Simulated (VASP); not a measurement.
# Al3Pt in VASP: further runs

The runs below take Al3Pt through relaxation of cell and atoms, single point, with PBE.

Everything below comes from runs of VASP 6.6.1. Logs are shortened: lines on timing, memory, paths and dates and some standing lists are left out, and cuts for length are marked.

**1. The cell of the first run**

Symmetry: P-3m1, No. 164, trigonal system. Conventional cell: a = 3.900 Å, b = 3.900 Å, c = 5.098 Å, α = 90.00°, β = 90.00°, γ = 120.00°. Within 3.1 Å of Al (site symmetry 3m) lie 6 Al at 2.34 to 2.58 Å and 3 Pt at 2.96 Å. Al (site symmetry -3m) has 6 Al at 2.34 Å and 2 Pt at 2.55 Å within 3.1 Å. Pt (site symmetry -3m) has 8 Al at 2.55 to 2.96 Å within 3.4 Å.

**2. Relaxation of cell and atoms, PBE**

File INCAR:

```
SYSTEM = Al3Pt
PREC = Accurate
ENCUT = 600
EDIFF = 1E-7
ISMEAR = 0
SIGMA = 0.1
LREAL = .FALSE.
LASPH = .TRUE.
NELM = 80
ALGO = Normal
ISIF = 3
LWAVE = .FALSE.
LCHARG = .FALSE.
GGA = PE
IBRION = 2
NSW = 90
EDIFFG = -0.04
```

File KPOINTS:

```
Automatic mesh
0
G
  6 6 4
  0 0 0
```

File POSCAR:

```
Al3Pt
1.0
    3.8999924200      0.0000000000      0.0000000000
   -1.9499962100      3.3774925100      0.0000000000
    0.0000000000      0.0000000000      5.0981204700
Al Pt
3 1
Direct
    0.3333333300      0.6666666700      0.1238077600
    0.6666666700      0.3333333300      0.8761922400
    0.0000000000      0.0000000000      0.0000000000
    0.0000000000      0.0000000000      0.5000000000
```

Potentials or basis: VASP PAW PBE potentials, release 64 (Al, Pt).

The run is started by

```console
cat potpaw_PBE.64/Al/POTCAR potpaw_PBE.64/Pt/POTCAR > POTCAR
mpirun -np 1 vasp_std > vasp.out
```

OUTCAR:

```text
SYSTEM = Al3Pt
   PREC = Accurate
   ENCUT = 600
   EDIFF = 1E-7
   ISMEAR = 0
   LREAL = .FALSE.
   LASPH = .TRUE.
   NELM = 80
   ISIF = 3
   GGA = PE
   IBRION = 2
   NSW = 90
   EDIFFG = -0.04

 ion  position               nearest neighbor table
   1  0.333  0.667  0.124-   3 2.34   3 2.34   3 2.34   2 2.58   2 2.58   2 2.58   4 2.96   4 2.96
                             4 2.96
   2  0.667  0.333  0.876-   3 2.34   3 2.34   3 2.34   1 2.58   1 2.58   1 2.58   4 2.96   4 2.96
                             4 2.96
   3  0.000  0.000  0.000-   1 2.34   2 2.34   1 2.34   2 2.34   2 2.34   1 2.34   4 2.55   4 2.55

   4  0.000  0.000  0.500-   3 2.55   3 2.55   1 2.96   2 2.96   1 2.96   2 2.96   2 2.96   1 2.96

  LATTYP: Found a hexagonal cell.
 ALAT       =     3.8999924200
 C/A-ratio  =     1.3072129176

  Lattice vectors:

 A1 = (   3.8999924200,   0.0000000000,   0.0000000000)
 A2 = (  -1.9499962100,   3.3774925100,   0.0000000000)
 A3 = (   0.0000000000,   0.0000000000,   5.0981204700)

Analysis of symmetry for initial positions (statically):
=====================================================================
 Subroutine PRICEL returns:
 Original cell was already a primitive cell.

 Routine SETGRP: Setting up the symmetry group for a
 hexagonal supercell.

 Subroutine GETGRP returns: Found 12 space group operations
 (whereof 12 operations were pure point group operations)
 out of a pool of 24 trial point group operations.

The static configuration has the point symmetry D_3d.

Analysis of symmetry for dynamics (positions and initial velocities):
=====================================================================
 Subroutine PRICEL returns:
 Original cell was already a primitive cell.

 Routine SETGRP: Setting up the symmetry group for a
 hexagonal supercell.

 Subroutine GETGRP returns: Found 12 space group operations
 (whereof 12 operations were pure point group operations)
 out of a pool of 24 trial point group operations.

The dynamic configuration has the point symmetry D_3d.

 Subroutine INISYM returns: Found 12 space group operations
 (whereof 12 operations are pure point group operations),
 and found     1 'primitive' translations

----------------------------------------------------------------------------------------

                                     Primitive cell

  volume of cell :      67.1534

  direct lattice vectors                    reciprocal lattice vectors
     3.899992420  0.000000000  0.000000000     0.256410755  0.148038818  0.000000000
    -1.949996210  3.377492510  0.000000000     0.000000000  0.296077637  0.000000000
     0.000000000  0.000000000  5.098120470     0.000000000  0.000000000  0.196150720

  length of vectors
[... 118 lines left out ...]
 Gauss-broadening in eV      SIGMA  =   0.10
  energy-cutoff  :      600.00
  volume of cell :       67.15
 maximum number of plane-waves:      2256
 NGX is ok and might be reduce to    32
   NGX = 15   NGY = 15   NGZ = 21

--------------------------------------- Ionic step        1  -------------------------------------------

 number of electron      18.9999999 magnetization

 Free energy of the ion-electron system (eV)
  ---------------------------------------------------
  ext. energy  EPLUGINS =         0.00000000
  ---------------------------------------------------
  free energy    TOTEN  =       -15.41090139 eV

  energy without entropy =      -15.39836731  energy(sigma->0) =      -15.40463435

------------------------ aborting loop because EDIFF is reached ----------------------------------------

  FORCE on cell =-STRESS in cart. coord.  units (eV):
  Direction    XX          YY          ZZ          XY          YZ          ZX
  --------------------------------------------------------------------------------------
  -------------------------------------------------------------------------------------
  Total       12.3180540     12.3180540     -1.3735101      0.0000000      0.0000000      0.0000000
  in kB      293.8897468    293.8897468    -32.7698295      0.0000000      0.0000000      0.0000000
  external PRESSURE =     185.0032214 kB  Pullay stress =       0.0000000 kB
[... 63 lines left out ...]
--------------------------------------- Ionic step        3  -------------------------------------------

 number of electron      19.0000001 magnetization

 E-fermi :   5.5739     XC(G=0):  -9.7170

 val. band max:        5.5137203177   @ k =   0.3333   0.0000   0.5000
 cond. band min:       5.5804515556   @ k =   0.3333   0.1667   0.0000
 fundamental gap:      0.0667312379
 Fermi energy:         5.5739371355

 k-point     1 :       0.0000    0.0000    0.0000
  band No.  band energies     occupation
      1      -3.9721      2.00000
      2       1.9114      2.00000
      3       2.5373      2.00000
      4       2.8587      2.00000
      5       2.8587      2.00000
      6       3.3658      2.00000
      7       3.3658      2.00000
      8       3.6299      2.00000
      9       5.3482      1.99859
     10       5.3482      1.99859
     11       6.7146      0.00000
     12       6.7146      0.00000
     13       8.4262      0.00000
[... 397 lines left out ...]
  FREE ENERGIE OF THE ION-ELECTRON SYSTEM (eV)
  ---------------------------------------------------
  free  energy   TOTEN  =       -17.2086686858 eV

  energy  without entropy=      -17.1927572394  energy(sigma->0) =      -17.20071296

[... ionic steps 4 to 21 ...]

--------------------------------------- Ionic step       22  -------------------------------------------

 number of electron      19.0000001 magnetization

------------------------ aborting loop because EDIFF is reached ----------------------------------------
[... 71 lines left out ...]
--------------------------------------- Ionic step       24  -------------------------------------------

 number of electron      19.0000000 magnetization

 Free energy of the ion-electron system (eV)
  ---------------------------------------------------
  ext. energy  EPLUGINS =         0.00000000
  ---------------------------------------------------
  free energy    TOTEN  =       -19.48727118 eV

  energy without entropy =      -19.48080498  energy(sigma->0) =      -19.48403808

 E-fermi :   6.8889     XC(G=0): -10.2004

 val. band max:        6.8602620716   @ k =   0.0000   0.3333   0.2500
 cond. band min:       7.1236013814   @ k =   0.5000   0.0000   0.0000
 fundamental gap:      0.2633393099
 Fermi energy:         6.8889206302

 k-point     1 :       0.0000    0.0000    0.0000
  band No.  band energies     occupation
      1      -3.0028      2.00000
      2       0.8487      2.00000
      3       2.1033      2.00000
      4       2.1033      2.00000
      5       3.1649      2.00000
      6       3.1649      2.00000
      7       3.2259      2.00000
      8       5.4272      2.00000
      9       7.9169      0.00000
     10       7.9169      0.00000
     11      10.6027      0.00000
     12      10.8495      0.00000
     13      10.8495      0.00000
[... 397 lines left out ...]
  FREE ENERGIE OF THE ION-ELECTRON SYSTEM (eV)
  ---------------------------------------------------
  free  energy   TOTEN  =       -19.4872711776 eV

  energy  without entropy=      -19.4808049793  energy(sigma->0) =      -19.48403808

 reached required accuracy - stopping structural energy minimisation
```

It took 5.1 min on 1 thread of Intel Xeon Platinum 8375C at 2.90GHz (Ice Lake), shared host; peak memory 0.23 GiB.

What came out:

```yaml
Free_energy: -19.4873 eV
Relaxed_volume: 18.54 Å³/atom
Relaxed_cell: a = 4.138 Å, b = 4.138 Å, c = 5.000 Å, α = 90.00°, β = 90.00°, γ = 120.00°
Space_group_after_relaxing_to_0.05_Å: P-3m1 (No. 164)
Energy_gained_by_relaxing: 1019.1 meV/atom
Ionic_steps: 24
Pressure_after_relaxing: 0.0 GPa
```

Step by step:
| step | energy change (eV) | largest force (eV/Å) | pressure (GPa) | volume (Å³) |
| --- | --- | --- | --- | --- |
| 1 | 0.0000 | 4.0417 | 18.50 | 67.15 |
| 2 | -1.7523 | 1.4212 | -8.30 | 87.12 |
| 3 | -1.7978 | 1.7142 | -5.85 | 82.90 |
| 4 | -2.2721 | 1.8441 | -1.20 | 76.94 |
| 5 | -2.3513 | 1.7511 | 4.94 | 72.58 |
| 6 | -2.5655 | 1.7128 | 5.82 | 71.50 |
| 7 | -3.1131 | 1.3723 | 9.99 | 68.30 |
| 8 | -2.9225 | 0.9697 | 31.08 | 62.15 |
| 9 | -3.3263 | 0.6899 | 15.30 | 66.04 |
| 10 | -3.8673 | 0.3317 | 7.67 | 69.11 |
| 11 | -4.0563 | 0.0435 | 2.73 | 71.94 |
| 12 | -4.0643 | 0.0224 | 1.78 | 72.63 |
| 13 | -4.0644 | 0.0346 | 1.61 | 72.76 |
| 14 | -4.0717 | 0.0230 | 0.67 | 73.36 |
| 15 | -4.0737 | 0.0759 | -0.21 | 73.96 |
| 16 | -4.0738 | 0.0722 | -0.15 | 73.92 |
| 17 | -4.0742 | 0.0708 | -0.05 | 73.88 |
| 18 | -4.0745 | 0.0680 | 0.12 | 73.80 |
| 19 | -4.0745 | 0.0670 | 0.18 | 73.77 |
| 20 | -4.0749 | 0.0624 | 0.11 | 73.85 |
| 21 | -4.0757 | 0.0469 | -0.07 | 74.07 |
| 22 | -4.0756 | 0.0092 | -0.41 | 74.52 |
| 23 | -4.0760 | 0.0320 | -0.21 | 74.26 |
| 24 | -4.0764 | 0.0016 | 0.03 | 74.15 |

Final structure:
```yaml
crystal:
  lattice:
    - [4.13806, 0.00000, 0.00000]
    - [-2.06903, 3.58366, 0.00000]
    - [0.00000, 0.00000, 5.00022]
  atoms:
    - { symbol: Al, position: [0.33333, 0.66667, 0.31472] }
    - { symbol: Al, position: [0.66667, 0.33333, 0.68528] }
    - { symbol: Al, position: [0.00000, 0.00000, 0.00000] }
    - { symbol: Pt, position: [0.00000, 0.00000, 0.50000] }
```

Caveat: spin-orbit coupling is left out, which moves the levels of the heavy elements.

**3. Single point, PBE**

This run uses another cell than the first one, of 18.60 Å³/atom, 1.108 times its volume.

File INCAR:

```
SYSTEM = Al3Pt
PREC = Accurate
ENCUT = 520
EDIFF = 1E-6
ISMEAR = 0
SIGMA = 0.1
LREAL = .FALSE.
LASPH = .TRUE.
NELM = 60
ALGO = Fast
ISIF = 2
LWAVE = .FALSE.
LCHARG = .FALSE.
GGA = PE
NBANDS = 18
```

File KPOINTS:

```
regular mesh
0
G
  12 12 10
  0 0 0
```

File POSCAR:

```
Al3Pt
1.0
    4.1359987661      0.0000000000      0.0000000000
   -2.0679993830      3.5818800014      0.0000000000
    0.0000000000      0.0000000000      5.0230210973
Al Pt
3 1
Direct
    0.3333333333      0.6666666667      0.3176505594
    0.6666666667      0.3333333333      0.6823494406
    0.0000000000      0.0000000000      0.0000000000
    0.0000000000      0.0000000000      0.5000000000
```

Potentials or basis: VASP PAW PBE potentials, release 64 (Al, Pt).

The run is started by

```console
cat potpaw_PBE.64/Al/POTCAR potpaw_PBE.64/Pt/POTCAR > POTCAR
mpirun -np 1 vasp_std > vasp.out
```

Wall time 2.4 min (1 thread of Intel Xeon Platinum 8375C at 2.90GHz (Ice Lake), shared host); peak memory 0.35 GiB.

The run converged. Its results:

```
Free energy   : -19.4510 eV
Pressure      : -0.1 GPa
Largest force : 0.006 eV/Å
```

Forces in eV/Å, atoms in the order of the input:
```
Al   0.000  0.000  0.006
Al   0.000  0.000 -0.006
Al   0.000  0.000  0.000
Pt   0.000  0.000  0.000
```

Levels at points of the mesh, in eV from the Fermi level:
```
           k point  band 7  band 8  band 9  band 10  band 11  band 12  band 13  band 14
(0.00, 0.00, 0.00)   -3.75   -1.53    1.00     1.00     3.67     3.94     3.94     5.02
(0.50, 0.00, 0.00)   -3.42   -1.43   -1.34    -0.72     0.17     1.89     3.71     4.01
(0.00, 0.00, 0.50)   -3.91    2.32    2.32     3.52     3.65     3.71     3.71     4.15
(0.50, 0.00, 0.50)   -3.62   -3.46   -1.57    -0.21     1.36     1.93     4.28     5.96
```

Caveat: spin-orbit coupling is left out, which moves the levels of the heavy elements.

**4. Single point, PBE**

File INCAR:

```
PREC = Accurate
ENCUT = 520
EDIFF = 1E-6
ISMEAR = 0
SIGMA = 0.2
LREAL = False
LASPH = True
NELM = 60
ALGO = Fast
ISIF = 2
LWAVE = False
LCHARG = False
GGA = PE
NBANDS = 29
```

File KPOINTS:

```
regular mesh
0
Gamma
  6 6 2
```

File POSCAR:

```
Al3Pt
1.0
    4.1419591516      0.0042102183      0.0010368505
   -2.0674055499      3.5861234320     -0.0008531560
    0.0024907148     -0.0017508040     10.0139567411
Al Pt
6 2
Direct
    0.3334343691      0.6669138397      0.1576190727
    0.3344947093      0.6664065741      0.6577732780
    0.6654858648      0.3335195005      0.3424044076
    0.6666090492      0.3332713928      0.8425767799
   -0.0003391075      0.0000853207     -0.0000950331
    0.0000894972     -0.0002822298      0.4999711220
   -0.0005042697      0.0001045476      0.2498952729
    1.0007298873     -0.0000189456      0.7498550999
```

Potentials or basis: VASP PAW PBE potentials, release 64 (Al, Pt).

The run is started by

```console
cat potpaw_PBE.64/Al/POTCAR potpaw_PBE.64/Pt/POTCAR > POTCAR
mpirun -np 1 vasp_std > vasp.out
```

OUTCAR:

```text
PREC = Accurate
   ENCUT = 520
   EDIFF = 1E-6
   ISMEAR = 0
   LREAL = False
   LASPH = True
   NELM = 60
   ISIF = 2
   GGA = PE

 ion  position               nearest neighbor table
   1  0.333  0.667  0.158-   7 2.56   7 2.56   7 2.57   5 2.87   5 2.87   5 2.87   3 3.02   3 3.02
                             3 3.03
   2  0.334  0.666  0.658-   8 2.56   8 2.56   8 2.56   6 2.86   6 2.87   6 2.87   4 3.02   4 3.02
                             4 3.03
   3  0.665  0.334  0.342-   7 2.56   7 2.56   7 2.57   6 2.86   6 2.86   6 2.87   1 3.02   1 3.02
                             1 3.03
   4  0.667  0.333  0.843-   8 2.57   8 2.57   8 2.57   5 2.86   5 2.86   5 2.87   2 3.02   2 3.02
                             2 3.03
   5  1.000  0.000  1.000-   7 2.50   8 2.50   4 2.86   4 2.86   1 2.87   1 2.87   4 2.87   1 2.87

   6  0.000  1.000  0.500-   8 2.50   7 2.50   3 2.86   3 2.86   2 2.86   2 2.87   2 2.87   3 2.87

   7  0.999  0.000  0.250-   5 2.50   6 2.50   1 2.56   1 2.56   3 2.56   3 2.56   1 2.57   3 2.57

   8  0.001  1.000  0.750-   6 2.50   5 2.50   2 2.56   2 2.56   2 2.56   4 2.57   4 2.57   4 2.57

  LATTYP: Found a triclinic cell.
 ALAT       =     4.1419614212
[... 208 lines left out ...]
      1      -3.0184      2.00000
      2      -2.0384      2.00000
      3      -0.7138      2.00000
      4       0.8267      2.00000
      5       1.9905      2.00000
      6       2.0773      2.00000
[... 757 lines left out ...]
     28      11.3752      0.00000
     29      11.7001      0.00000

 [... further k-points ...]

------------------------ aborting loop because EDIFF is reached ----------------------------------------

  FORCE on cell =-STRESS in cart. coord.  units (eV):
  Direction    XX          YY          ZZ          XY          YZ          ZX
  --------------------------------------------------------------------------------------
  -------------------------------------------------------------------------------------
  Total       -0.2639885     -0.3003800     -0.2774673     -0.0418639      0.0143283      0.0041256
  in kB       -2.8418719     -3.2336307     -2.9869726     -0.4506700      0.1542464      0.0444123
  external PRESSURE =      -3.0208251 kB  Pullay stress =       0.0000000 kB

 VOLUME and BASIS-vectors are now :
 -----------------------------------------------------------------------------
  energy-cutoff  :      520.00
  volume of cell :      148.83
      direct lattice vectors                 reciprocal lattice vectors
     4.141959152  0.004210218  0.001036850     0.241290255  0.139104186 -0.000035694
    -2.067405550  3.586123432 -0.000853156    -0.000283294  0.278689336  0.000048795
     0.002490715 -0.001750804 10.013956741    -0.000025007  0.000009340  0.099860635

 POSITION                                       TOTAL-FORCE (eV/Angst)
 -----------------------------------------------------------------------------------
      0.00268      2.39276      1.57817         0.000521     -0.006860     -0.002773
      0.00937      2.39007      6.58669        -0.003917      0.000718     -0.006234
      2.06775      1.19824      3.42923         0.008644      0.000631     -0.000941
      2.07416      1.19648      8.43793         0.000316      0.003957     -0.006144
      4.14287      0.00276     10.01404         0.003458     -0.000071      0.003188
     -2.06521      3.58424      5.00584        -0.002514      0.002083     -0.006540
      4.14028      0.00415      2.50348        -0.001460      0.003455      0.006279
     -2.06248      3.58475      7.50816        -0.005048     -0.003914      0.013167
 -----------------------------------------------------------------------------------
    total drift:                                0.000002     -0.000009      0.000028

  FREE ENERGIE OF THE ION-ELECTRON SYSTEM (eV)
  ---------------------------------------------------
  free  energy   TOTEN  =       -38.9913372527 eV

  energy  without entropy=      -38.9534132207  energy(sigma->0) =      -38.97237524
```

OSZICAR:

```text
N       E                     dE             d eps       ncg     rms          rms(c)
DAV:   1     0.119150433201E+03    0.11915E+03   -0.15132E+04  2320   0.109E+03
DAV:   2    -0.337346538558E+02   -0.15289E+03   -0.14281E+03  2714   0.185E+02
DAV:   3    -0.402458909825E+02   -0.65112E+01   -0.63907E+01  2903   0.349E+01
DAV:   4    -0.403224009997E+02   -0.76510E-01   -0.76369E-01  2788   0.438E+00
DAV:   5    -0.403236833340E+02   -0.12823E-02   -0.12822E-02  2858   0.612E-01    0.130E+01
RMM:   6    -0.392709247271E+02    0.10528E+01   -0.46937E+00  2339   0.102E+01    0.387E+00
RMM:   7    -0.390391840227E+02    0.23174E+00   -0.42549E-01  2352   0.291E+00    0.231E+00
RMM:   8    -0.389927403085E+02    0.46444E-01   -0.11171E-01  2507   0.173E+00    0.461E-01
RMM:   9    -0.389915192310E+02    0.12211E-02   -0.20896E-02  2610   0.673E-01    0.250E-01
RMM:  10    -0.389913750114E+02    0.14422E-03   -0.42053E-03  2637   0.339E-01    0.106E-01
RMM:  11    -0.389913445602E+02    0.30451E-04   -0.10306E-03  2650   0.165E-01    0.376E-02
RMM:  12    -0.389913398468E+02    0.47134E-05   -0.15827E-04  2760   0.614E-02    0.278E-02
RMM:  13    -0.389913407148E+02   -0.86801E-06   -0.37832E-05  2837   0.292E-02    0.244E-02
RMM:  14    -0.389913367704E+02    0.39444E-05   -0.70538E-06  2545   0.143E-02    0.196E-02
RMM:  15    -0.389913372527E+02   -0.48227E-06   -0.55470E-06  2470   0.931E-03
   1 F= -.38991337E+02 E0= -.38972375E+02  d E =-.379240E-01
```

stdout:

```text
POSCAR found type information on POSCAR AlPt
 POSCAR found :  2 types and       8 ions
 scaLAPACK will be used
 LDA part: xc-table for (Slater+PW92), standard interpolation
 POSCAR, INCAR and KPOINTS ok, starting setup
 FFT: planning ... GRIDC
 FFT: planning ... GRID_SOFT
 FFT: planning ... GRID
 WAVECAR not read
 entering main loop
```

It took 3.1 min on 1 thread of AMD EPYC 7R13 (Zen 3), shared host; peak memory 0.32 GiB.

What came out:

* Free energy: -38.9913 eV
* Pressure: -0.3 GPa
* Largest force: 0.015 eV/Å
* Band gap on the k mesh: zero (band 19 reaches 9.22 eV, above the bottom of band 20 at 6.03 eV)

Forces in eV/Å, atoms in the order of the input:
```
Al   0.001 -0.007 -0.003
Al  -0.004  0.001 -0.006
Al   0.009  0.001 -0.001
Al   0.000  0.004 -0.006
Al   0.003  0.000  0.003
Al  -0.003  0.002 -0.007
Pt  -0.001  0.003  0.006
Pt  -0.005 -0.004  0.013
```

Caveat: spin-orbit coupling is left out, which moves the levels of the heavy elements.

**5. The runs side by side**

```csv
task,cell,k mesh,cutoff (eV),smearing,gap on the mesh (eV),pressure (GPa),largest force (eV/Å)
relaxation of cell and atoms,"relaxed from a = 3.900, b = 3.900, c = 5.098 Å, angles 90.0, 90.0, 120.0°, 4 atoms",6 × 6 × 4,600,gaussian 0.1 eV,none,0.0,-
single point,"a = 4.136, b = 4.136, c = 5.023 Å, angles 90.0, 90.0, 120.0°, 4 atoms",12 × 12 × 10,520,gaussian 0.1 eV,none,-0.1,0.01
single point,"a = 4.142, b = 4.139, c = 10.014 Å, angles 90.0, 90.0, 119.9°, 8 atoms",6 × 6 × 2,520,gaussian 0.2 eV,none,-0.3,0.01
```

Alike in all rows: level PBE; potentials or basis VASP PAW PBE potentials, release 64 (Al, Pt); no spin polarisation.

Caveats: spin-orbit coupling is left out, which moves the levels of the heavy elements.

Absolute energies hang on the potentials; compare differences alone.
